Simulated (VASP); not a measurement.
A run of VASP 6.6.1:

File POSCAR:

```
In2SbAs
1.0
    4.3909146406      0.0000000000      0.0000000000
    0.0000000000      4.3909146406      0.0000000000
    0.0000000000      0.0000000000      6.2038377414
As In Sb
1 2 1
Direct
    0.0000000000      0.0000000000      0.0000000000
    0.0000000000      0.5000000000      0.7668656601
    0.5000000000      0.0000000000      0.2331343399
    0.5000000000      0.5000000000      0.5000000000
```

INCAR.step1

```
PREC     = Accurate       # precision mode
ENCUT    = 520            # plane-wave cutoff, eV
ISMEAR   = -1             # smearing method
SIGMA    = 0.02           # smearing width, eV
LREAL    = False          # projectors in reciprocal space
LASPH    = True           # aspherical terms in the spheres
NELM     = 80             # most SCF steps
NBANDS   = 26             # bands
GGA      = PE             # functional
ALGO     = Normal         # electronic algorithm
EDIFF    = 1E-4           # SCF threshold, eV
LWAVE    = True           # write WAVECAR
LCHARG   = False          # write CHGCAR
```

The input INCAR.step2:

```
PREC     = Accurate       # precision mode
ENCUT    = 520            # plane-wave cutoff, eV
EDIFF    = 1E-6           # SCF threshold, eV
ISMEAR   = -1             # smearing method
SIGMA    = 0.02           # smearing width, eV
LREAL    = False          # projectors in reciprocal space
LASPH    = True           # aspherical terms in the spheres
NELM     = 80             # most SCF steps
ALGO     = Normal         # electronic algorithm
ISIF     = 2              # what is computed and relaxed
LWAVE    = False          # write WAVECAR
LCHARG   = True           # write CHGCAR
METAGGA  = R2SCAN         # meta-GGA
LMIXTAU  = True         
LELF     = True           # ELF
LVHAR    = True         
NBANDS   = 26             # bands
ISTART   = 1
```

Contents of KPOINTS:

```
Automatic mesh
0
Gamma
  6 6 4
```

Potentials or basis: VASP PAW PBE potentials, release 64 (As, In_d, Sb).

Command:

```console
$ cat potpaw_PBE.64/As/POTCAR potpaw_PBE.64/In_d/POTCAR potpaw_PBE.64/Sb/POTCAR > POTCAR
$ cp INCAR.step1 INCAR
$ mpirun -np 1 vasp_std > vasp.out
$ cp INCAR.step2 INCAR
$ mpirun -np 1 vasp_std > vasp.out
```

Hardware: 1 thread of Intel Xeon 8259CL (shared host).

Question: Estimate the wall time of this run.

Answer: Run time: 9.4 min on 1 thread of Intel Xeon 8259CL, with other jobs on the host, peak memory 0.31 GiB. Counts: k points 30.
